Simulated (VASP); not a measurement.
# Be3N2 (P-3m1) in VASP: a series of runs

Be3N2 is run at these levels: LDA; tasks: single point.

Program: VASP 6.6.1. These are calculated values, not measurements. Logs are shortened: lines on timing, memory, paths and dates and some standing lists are left out, and cuts for length are marked.

## (1) The cell of the first run

The structure is trigonal, space group P-3m1 (No. 164). Conventional cell: a = 2.818 Å, b = 2.818 Å, c = 4.737 Å, α = 90.00°, β = 90.00°, γ = 120.00°. Be (site symmetry -3m) has 6 N at 2.02 Å and 6 Be at 2.32 Å within 2.7 Å. Within 2.2 Å of Be (site symmetry 3m) lie 4 N at 1.69 to 1.88 Å and 3 Be at 2.16 Å. Within 2.2 Å of N (site symmetry 3m) lie 7 Be at 1.69 to 2.02 Å.

## (2) Single point, LDA (strain +0.000 along x and y, +0.015 along z)

Contents of INCAR:

```
SYSTEM = Be3N2
ALGO = Normal ; EDIFF = 1E-6
ENCUT = 600 ; GGA = CA
GGA_COMPAT = .False. ; ISIF = 2
ISMEAR = 0 ; LASPH = .True.
LCHARG = .False. ; LREAL = .False.
LWAVE = .False. ; NBANDS = 16
NELM = 120 ; PREC = Accurate
SIGMA = 0.05
```

Contents of KPOINTS:

```
k-points
0
Gamma
  9 9 6
  0 0 0
```

Contents of POSCAR:

```
Be3N2
1.0
    2.8177777140      0.0000000000      0.0000000000
   -1.4088888570      2.4402670826      0.0000000000
    0.0000000000      0.0000000000      4.7370273300
Be N
3 2
Direct
    0.0000000000      0.0000000000      0.0000000000
    0.6666666667      0.3333333333      0.6496330000
    0.3333333333      0.6666666667      0.3503670000
    0.3333333333      0.6666666667      0.7470580000
    0.6666666667      0.3333333333      0.2529420000
```

Potentials or basis: VASP PAW LDA potentials, release 64 (Be, N).

Run with:

```
$ cat potpaw_LDA.64/Be/POTCAR potpaw_LDA.64/N/POTCAR > POTCAR
$ mpirun -np 1 vasp_std > vasp.out
```

OUTCAR:

```text
SYSTEM = Be3N2
   EDIFF = 1E-6
   ENCUT = 600
   GGA = CA
   ISIF = 2
   ISMEAR = 0
   LASPH = .True.
   LREAL = .False.
   NELM = 120
   PREC = Accurate

 ion  position               nearest neighbor table
   1  0.000  0.000  0.000-   4 2.02   5 2.02   5 2.02   4 2.02   5 2.02   4 2.02   2 2.32   3 2.32
                             3 2.32   2 2.32   2 2.32   3 2.32
   2  0.667  0.333  0.650-   4 1.69   4 1.69   4 1.69   5 1.88   3 2.16   3 2.16   3 2.16   1 2.32
                             1 2.32   1 2.32
   3  0.333  0.667  0.350-   5 1.69   5 1.69   5 1.69   4 1.88   2 2.16   2 2.16   2 2.16   1 2.32
                             1 2.32   1 2.32
   4  0.333  0.667  0.747-   2 1.69   2 1.69   2 1.69   3 1.88   1 2.02   1 2.02   1 2.02
   5  0.667  0.333  0.253-   3 1.69   3 1.69   3 1.69   2 1.88   1 2.02   1 2.02   1 2.02

  LATTYP: Found a hexagonal cell.
 ALAT       =     2.8177777140
 C/A-ratio  =     1.6811217246

  Lattice vectors:

 A1 = (   2.8177777140,   0.0000000000,   0.0000000000)
 A2 = (  -1.4088888570,   2.4402670826,   0.0000000000)
 A3 = (   0.0000000000,   0.0000000000,   4.7370273300)

Analysis of symmetry for initial positions (statically):
=====================================================================
 Subroutine PRICEL returns:
 Original cell was already a primitive cell.

 Routine SETGRP: Setting up the symmetry group for a
 hexagonal supercell.

 Subroutine GETGRP returns: Found 12 space group operations
 (whereof 12 operations were pure point group operations)
 out of a pool of 24 trial point group operations.

The static configuration has the point symmetry D_3d.

Analysis of symmetry for dynamics (positions and initial velocities):
=====================================================================
 Subroutine PRICEL returns:
 Original cell was already a primitive cell.

 Routine SETGRP: Setting up the symmetry group for a
 hexagonal supercell.

 Subroutine GETGRP returns: Found 12 space group operations
 (whereof 12 operations were pure point group operations)
 out of a pool of 24 trial point group operations.

The dynamic configuration has the point symmetry D_3d.

 Subroutine INISYM returns: Found 12 space group operations
 (whereof 12 operations are pure point group operations),
 and found     1 'primitive' translations

----------------------------------------------------------------------------------------

                                     Primitive cell

  volume of cell :      32.5724

  direct lattice vectors                    reciprocal lattice vectors
     2.817777714  0.000000000  0.000000000     0.354889598  0.204895605  0.000000000
    -1.408888857  2.440267083  0.000000000     0.000000000  0.409791210  0.000000000
     0.000000000  0.000000000  4.737027330     0.000000000  0.000000000  0.211102856

  length of vectors
     2.817777714  2.817777714  4.737027330     0.409791210  0.409791210  0.211102856

  position of ions in fractional coordinates (direct lattice)
     0.000000000  0.000000000  0.000000000
     0.666666667  0.333333333  0.649633000
     0.333333333  0.666666667  0.350367000
     0.333333333  0.666666667  0.747058000
     0.666666667  0.333333333  0.252942000

  ion indices of the primitive-cell ions
   primitive index   ion index
                 1           1
                 2           2
                 3           3
                 4           4
                 5           5

----------------------------------------------------------------------------------------

 KPOINTS: k-points

Automatic generation of k-mesh.
 Grid dimensions read from file:
 generate k-points for:    9    9    6

 Generating k-lattice:

  Cartesian coordinates                     Fractional coordinates (reciprocal lattice)
     0.039432178  0.022766178  0.000000000     0.111111111  0.000000000  0.000000000
     0.000000000  0.045532357  0.000000000     0.000000000  0.111111111  0.000000000
     0.000000000  0.000000000  0.035183809     0.000000000  0.000000000  0.166666667

  Length of vectors
     0.045532357  0.045532357  0.035183809

  Shift w.r.t. Gamma in fractional coordinates (k-lattice)
     0.000000000  0.000000000  0.000000000

 Subroutine IBZKPT returns following result:
 ===========================================

 Found     62 irreducible k-points:

 Following reciprocal coordinates:
            Coordinates               Weight
  0.000000  0.000000  0.000000      1.000000
  0.111111  0.000000  0.000000      6.000000
  0.222222  0.000000  0.000000      6.000000
  0.333333  0.000000  0.000000      6.000000
  0.444444  0.000000  0.000000      6.000000
  0.111111  0.111111  0.000000      6.000000
[... 16 lines left out ...]
  0.222222  0.111111  0.166667     12.000000
 -0.111111  0.333333  0.166667     12.000000
 [... further k-points ...]
   k-points           NKPTS =     62   k-points in BZ     NKDIM =     62   number of bands    NBANDS=     16
   number of dos      NEDOS =    301   number of ions     NIONS =      5
   total plane-waves  NPLWV =  23040
   dimension x,y,z NGX =    24 NGY =   24 NGZ =   40
   dimension x,y,z NGXF=    48 NGYF=   48 NGZF=   80
   ions per type =               3   2
   NGX,Y,Z   is equivalent  to a cutoff of  14.16, 14.16, 14.04 a.u.
   NGXF,Y,Z  is equivalent  to a cutoff of  28.32, 28.32, 28.08 a.u.
 SYSTEM =  Be3N2
   PREC   = accura    normal or accurate (medium, high low for compatibility)
   ISTART =      0    job   : 0-new  1-cont  2-samecut
   ICHARG =      2    charge: 1-file 2-atom 10-const
   ISPIN  =      1    spin polarized calculation?
   LNONCOLLINEAR =      F non collinear calculations
   LSORBIT =      F    spin-orbit coupling
   LASPH  =      T    aspherical Exc in radial PAW
   ENCUT  =  600.0 eV  44.10 Ry    6.64 a.u.   5.63  5.63  9.46*2*pi/ulx,y,z
   NELM   =    120;   NELMIN=  2; NELMDL= -5     # of ELM steps
   EDIFF  = 0.1E-05   stopping-criterion for ELM
   LREAL  =      F    real-space projection
   EDIFFG = 0.1E-04   stopping-criterion for IOM
   NSW    =      0    number of steps for IOM
   IBRION =     -1    ionic relax: 0-MD 1-quasi-New 2-CG
   NFREE  =      0    steps in history (QN), initial steepest desc. (CG)
   ISIF   =      2    stress and relaxation
   ISYM   =      2    0-nonsym 1-usesym 2-fastsym
   POTIM  = 0.5000    time-step for ionic-motion
   TEBEG  =    0.0;   TEEND  =   0.0 temperature during run
   PSTRESS=    0.0 pullay stress
   NELECT =      16.0000    total number of electrons
   NUPDOWN=      -1.0000    fix difference up-down
   EMIN   =  10.00;   EMAX   =-10.00  energy-range for DOS
   EFERMI =   0.00;   METHOD = LEGACY
   ISMEAR =     0;   SIGMA  =   0.05  broadening in eV -4-tet -1-fermi 0-gaus
   EFERMI_NEDOS =   21; number of points for ismear=-14 and -15
   IALGO  =     38    algorithm
   IMIX   =      4    mixing-type and parameters
     AMIX     =   0.40;   BMIX     =  1.00
     AMIX_MAG =   1.60;   BMIX_MAG =  1.00
  volume/ion in A,a.u.               =       6.51        43.96
  Fermi-wavevector in a.u.,A,eV,Ry     =   1.291709  2.440977 22.701501  1.668513
  Thomas-Fermi vector in A             =   2.423463
   LORBIT       =      0    0 simple, 1 ext, 2 COOP (PROOUT), +10 PAW based schemes
   GGA     = CA    functional components
   LHFCALC =     F    Hartree Fock is set to
   AEXX    =    0.0000 exact exchange contribution
   IVDW    =     0    specifies the selected vdW correction
   LEPSILON=     F    determine dielectric tensor
   LRPA    =     F    only Hartree local field effects (RPA)
 non-spin polarized calculation
 Gauss-broadening in eV      SIGMA  =   0.05
  energy-cutoff  :      600.00
  volume of cell :       32.57
 maximum number of plane-waves:      1117
 NGX is ok and might be reduce to    24

 number of electron      15.9999998 magnetization

 Free energy of the ion-electron system (eV)
  ---------------------------------------------------
  ext. energy  EPLUGINS =         0.00000000
  ---------------------------------------------------
  free energy    TOTEN  =       -35.92142941 eV

  energy without entropy =      -35.92142941  energy(sigma->0) =      -35.92142941

 E-fermi :   6.7848     XC(G=0): -11.8680

 val. band max:        6.5346844373   @ k =   0.1111   0.0000   0.0000
 cond. band min:      10.7243700535   @ k =   0.0000   0.4444   0.3333
 fundamental gap:      4.1896856162
 Fermi energy:         6.7848004928

 k-point     1 :       0.0000    0.0000    0.0000
  band No.  band energies     occupation
      1     -10.1711      2.00000
      2      -7.6839      2.00000
      3      -1.5599      2.00000
      4       5.2574      2.00000
      5       5.2574      2.00000
      6       6.3048      2.00000
[... 8 lines left out ...]
     15      17.7425      0.00000
     16      19.6160      0.00000

 k-point     2 :       0.1111    0.0000    0.0000
  band No.  band energies     occupation
      1      -9.9910      2.00000
      2      -7.5529      2.00000
      3      -1.3619      2.00000
      4       4.2244      2.00000
      5       4.8052      2.00000
      6       5.6081      2.00000
[... 8 lines left out ...]
     15      17.9515      0.00000
     16      18.6731      0.00000

 k-point     3 :       0.2222    0.0000    0.0000
  band No.  band energies     occupation
      1      -9.4685      2.00000
      2      -7.2097      2.00000
      3      -0.7906      2.00000
      4       2.3147      2.00000
      5       3.9567      2.00000
      6       4.0086      2.00000
[... 8 lines left out ...]
     15      18.5093      0.00000
     16      18.7581      0.00000
[... 362 lines left out ...]
 k-point    23 :       0.2222    0.1111    0.1667
  band No.  band energies     occupation
      1      -8.8729      2.00000
      2      -7.1585      2.00000
      3       0.0674      2.00000
      4       1.6632      2.00000
      5       2.2081      2.00000
      6       3.7744      2.00000
[... 8 lines left out ...]
     15      18.4612      0.00000
     16      20.1585      0.00000

 k-point    24 :      -0.1111    0.3333    0.1667
  band No.  band energies     occupation
      1      -8.8847      2.00000
      2      -7.1322      2.00000
      3      -0.0302      2.00000
      4       1.5541      2.00000
      5       2.4024      2.00000
      6       3.6584      2.00000
[... 8 lines left out ...]
     15      18.3506      0.00000
     16      20.2733      0.00000

 [... further k-points ...]

------------------------ aborting loop because EDIFF is reached ----------------------------------------

  FORCE on cell =-STRESS in cart. coord.  units (eV):
  Direction    XX          YY          ZZ          XY          YZ          ZX
  --------------------------------------------------------------------------------------
  -------------------------------------------------------------------------------------
  Total       -2.1634196     -2.1634196     -3.0185168      0.0000000      0.0000000      0.0000000
  in kB     -106.4146356   -106.4146356   -148.4752960      0.0000000      0.0000000      0.0000000
  external PRESSURE =    -120.4348557 kB  Pullay stress =       0.0000000 kB

 VOLUME and BASIS-vectors are now :
 -----------------------------------------------------------------------------
  energy-cutoff  :      600.00
  volume of cell :       32.57
      direct lattice vectors                 reciprocal lattice vectors
     2.817777714  0.000000000  0.000000000     0.354889598  0.204895605  0.000000000
    -1.408888857  2.440267083  0.000000000     0.000000000  0.409791210  0.000000000
     0.000000000  0.000000000  4.737027330     0.000000000  0.000000000  0.211102856

 POSITION                                       TOTAL-FORCE (eV/Angst)
 -----------------------------------------------------------------------------------
      0.00000      0.00000      0.00000         0.000000      0.000000     -0.000000
      1.40889      0.81342      3.07733         0.000000      0.000000      0.086695
     -0.00000      1.62684      1.65970         0.000000      0.000000     -0.086695
     -0.00000      1.62684      3.53883        -0.000000      0.000000     -0.124814
      1.40889      0.81342      1.19819        -0.000000     -0.000000      0.124814
 -----------------------------------------------------------------------------------
    total drift:                                0.000000     -0.000000     -0.000000

  FREE ENERGIE OF THE ION-ELECTRON SYSTEM (eV)
  ---------------------------------------------------
  free  energy   TOTEN  =       -35.9214294094 eV

  energy  without entropy=      -35.9214294094  energy(sigma->0) =      -35.92142941
```

It took 32 s on 1 thread of Intel Xeon (Emerald Rapids), shared host; peak memory 0.15 GiB.

Results:

```
Free energy            : -35.9214 eV
Pressure               : -12.0 GPa
Largest force          : 0.125 eV/Å
Band gap on the k mesh : 4.19 eV (least direct gap 5.85 eV)
```

Forces in eV/Å, atoms in the order of the input:
```
Be   0.000  0.000  0.000
Be   0.000  0.000  0.087
Be   0.000  0.000 -0.087
N    0.000  0.000 -0.125
N    0.000  0.000  0.125
```

Stress tensor (GPa, compression positive):
```
-10.64   0.00   0.00
  0.00 -10.64   0.00
  0.00   0.00 -14.85
```

Caveat: the cell differs from its parent crystal (strain +0.000 along x and y, +0.015 along z); the cell stands under tension.

## (3) Single point, LDA (strain -0.015 along x and y, +0.015 along z)

Contents of INCAR:

```
SYSTEM = Be3N2
PREC = Accurate ; ENCUT = 600
EDIFF = 1E-6 ; ISMEAR = 0
SIGMA = 0.05 ; LREAL = .False.
LASPH = .True. ; NELM = 120
ALGO = Normal ; ISIF = 2
LWAVE = .False. ; LCHARG = .False.
NBANDS = 16 ; GGA_COMPAT = .False.
```

Contents of KPOINTS:

```
regular mesh
0
Gamma
  9 9 6
  0 0 0
```

Changes to POSCAR since step 2:

```diff
@@ -2,4 +2,4 @@
 1.0
-    2.8177777140      0.0000000000      0.0000000000
-   -1.4088888570      2.4402670826      0.0000000000
+    2.7755110483      0.0000000000      0.0000000000
+   -1.3877555242      2.4036630763      0.0000000000
     0.0000000000      0.0000000000      4.7370273300
```

Potentials or basis: VASP PAW LDA potentials, release 64 (Be, N).

Run with:

```
$ cat potpaw_LDA.64/Be/POTCAR potpaw_LDA.64/N/POTCAR > POTCAR
$ mpirun -np 1 vasp_std > vasp.out
```

It took 24 s on 1 thread of Intel Xeon (Emerald Rapids), shared host; peak memory 0.15 GiB.

It converged, with:

```yaml
Free_energy: -35.9553 eV
Pressure: -4.9 GPa
Largest_force: 0.089 eV/Å
Band_gap_on_the_k_mesh: 4.27 eV (least direct gap 5.95 eV)
```

Forces in eV/Å, atoms in the order of the input:
```
Be   0.000  0.000  0.000
Be   0.000  0.000  0.089
Be   0.000  0.000 -0.089
N    0.000  0.000  0.013
N    0.000  0.000 -0.013
```

Stress tensor (GPa, compression positive):
```
 -0.71   0.00   0.00
  0.00  -0.71   0.00
  0.00   0.00 -13.37
```

Levels at points of the mesh, in eV from the valence-band top:
```
           k point  band 6  band 7  band 8  band 9  band 10  band 11
(0.00, 0.00, 0.00)   -0.10   -0.10   -0.09    6.57     7.84     8.74
(0.00, 0.00, 0.50)   -0.93   -0.28   -0.28    7.36     8.36     8.36
```

Caveat: the cell differs from its parent crystal (strain -0.015 along x and y, +0.015 along z); the stress differs along the axes, from -13 to -1 GPa. A k mesh can miss the band edges.

## (4) Single point, LDA (strain +0.030 along x and y, +0.000 along z)

Contents of INCAR:

```
PREC     = Accurate       # precision mode
ENCUT    = 600            # plane-wave cutoff, eV
EDIFF    = 1E-6           # SCF threshold, eV
ISMEAR   = 0              # smearing method
SIGMA    = 0.05           # smearing width, eV
LREAL    = False          # projectors in reciprocal space
LASPH    = True           # aspherical terms in the spheres
NELM     = 120            # most SCF steps
ALGO     = Normal         # electronic algorithm
ISIF     = 2              # what is computed and relaxed
LWAVE    = False          # write WAVECAR
LCHARG   = False          # write CHGCAR
NBANDS   = 16             # bands
GGA_COMPAT= False
```

Contents of KPOINTS:

```
regular mesh
0
Gamma
  9 9 6
```

Changes to POSCAR since step 3:

```diff
@@ -2,5 +2,5 @@
 1.0
-    2.7755110483      0.0000000000      0.0000000000
-   -1.3877555242      2.4036630763      0.0000000000
-    0.0000000000      0.0000000000      4.7370273300
+    2.9023110455      0.0000000000      0.0000000000
+   -1.4511555227      2.5134750950      0.0000000000
+    0.0000000000      0.0000000000      4.6670220000
 Be N
```

Run with:

```
$ cat potpaw_LDA.64/Be/POTCAR potpaw_LDA.64/N/POTCAR > POTCAR
$ mpirun -np 1 vasp_std > vasp.out
```

It took 15 s on 1 thread of Intel Xeon 8481C, shared host; peak memory 0.16 GiB.

Results (log left out):

```yaml
Free_energy: -35.7356 eV
Pressure: -21.4 GPa
Largest_force: 0.334 eV/Å
Band_gap_on_the_k_mesh: 4.08 eV (least direct gap 5.72 eV)
```

Forces on the atoms (eV/Å):
```
Be   0.000  0.000  0.000
Be   0.000  0.000 -0.022
Be   0.000  0.000  0.022
N    0.000  0.000 -0.334
N    0.000  0.000  0.334
```

Stress tensor (GPa, compression positive):
```
-25.93   0.00   0.00
  0.00 -25.93   0.00
  0.00   0.00 -12.34
```

Levels at points of the mesh, in eV from the valence-band top:
```tsv
k point	band 6	band 7	band 8	band 9	band 10	band 11
(0.00, 0.00, 0.00)	-0.54	-0.54	0.00	5.72	6.19	7.53
(0.00, 0.00, 0.50)	-1.46	-0.75	-0.75	5.68	7.11	7.11
```

Caveat: the cell differs from its parent crystal (strain +0.030 along x and y, +0.000 along z); the stress differs along the axes, from -26 to -12 GPa. A k mesh can miss the band edges.

## (5) The runs side by side

| cell | gap on the mesh (eV) | pressure (GPa) | largest force (eV/Å) |
| --- | --- | --- | --- |
| a = 2.818, b = 2.818, c = 4.737 Å, angles 90.0, 90.0, 120.0°, 5 atoms | 4.19 | -12.0 | 0.12 |
| a = 2.776, b = 2.776, c = 4.737 Å, angles 90.0, 90.0, 120.0°, 5 atoms | 4.27 | -4.9 | 0.09 |
| a = 2.902, b = 2.902, c = 4.667 Å, angles 90.0, 90.0, 120.0°, 5 atoms | 4.08 | -21.4 | 0.33 |

Alike in all rows: task single point; level LDA; potentials or basis VASP PAW LDA potentials, release 64 (Be, N); no spin polarisation; k mesh 9 × 9 × 6; cutoff (eV) 600; smearing gaussian 0.05 eV.

Caveats: the cell stands under tension (at least some runs); the stress differs along the axes, from -13 to -1 GPa (at least some runs); the stress differs along the axes, from -26 to -12 GPa (at least some runs).

Absolute energies hang on the potentials; compare differences alone.
